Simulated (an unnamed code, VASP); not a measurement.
CCl2: VASP beside the unnamed code

Contents of INCAR:

```
SYSTEM = CCl2
ALGO = Normal
EDIFF = 1E-7
EDIFFG = -0.01
ENCUT = 600
GGA = PE
IBRION = 2
ISIF = 3
ISMEAR = 0
LASPH = .TRUE.
LCHARG = .FALSE.
LREAL = .FALSE.
LWAVE = .FALSE.
NELM = 100
NSW = 80
PREC = Accurate
SIGMA = 0.02
```

The input KPOINTS:

```
k-points
0
G
  9 9 4
  0 0 0
```

File POSCAR:

```
CCl2
1.0
    3.3205465496      0.0000000000      0.0000000000
   -1.6602732748      2.8756776664      0.0000000000
    0.0000000000      0.0000000000      6.3891532497
C Cl
1 2
Direct
    0.0000000000      0.0000000000      0.5000000000
    0.6666666667      0.3333333333      0.2939869570
    0.3333333333      0.6666666667      0.7060130430
```

Input for the unnamed code:

```yaml
crystal:
  lattice:
    - [3.3205465496, 0.0, 0.0]
    - [-1.6602732748, 2.8756776664, 0.0]
    - [0.0, 0.0, 6.3891532497]
  atoms:
    - { symbol: C, position: [0.0, 0.0, 0.5] }
    - { symbol: Cl, position: [0.6666666667, 0.3333333333, 0.293986957] }
    - { symbol: Cl, position: [0.3333333333, 0.6666666667, 0.706013043] }
basis:
  ecutwfc: 420
kpoints:
  mp_grid: { grid: [9, 9, 4] }
hamiltonian:
  xc: pbe
scf:
  occupations: { method: gaussian, width: 0.02 }
output:
  forces: true
  stress: true
  eigenvalues: true
relax:
  adjacent_minimum: "off"
  f_tol: 0.01
  max_steps: 60
  cell: { stress_tol: 0.1 }
```

Alike in both runs: task relaxation of cell and atoms; functional PBE; k mesh 9 × 9 × 4; occupations gaussian, width 0.02 eV; no spin polarisation.

```csv
,VASP,unnamed code
version,VASP 6.6.1,unnamed code
potentials or method,"VASP PAW PBE potentials, release 64 (C, Cl), cutoff 600 eV","scalar-relativistic, plane waves, PAW"
valence electrons in the cell,18,18
```

|  | VASP | unnamed code | unnamed code less VASP |
| --- | --- | --- | --- |
| gap on the k mesh at the Fermi level, each at its own relaxed structure (eV) | 1.64 | 1.63 | -0.005 |
| relaxed volume (Å³/atom) | 20.80 | 20.99 | +0.181 |
| relaxed cell length with the largest relative difference (Å) | 6.559 | 6.607 | +0.0482 |
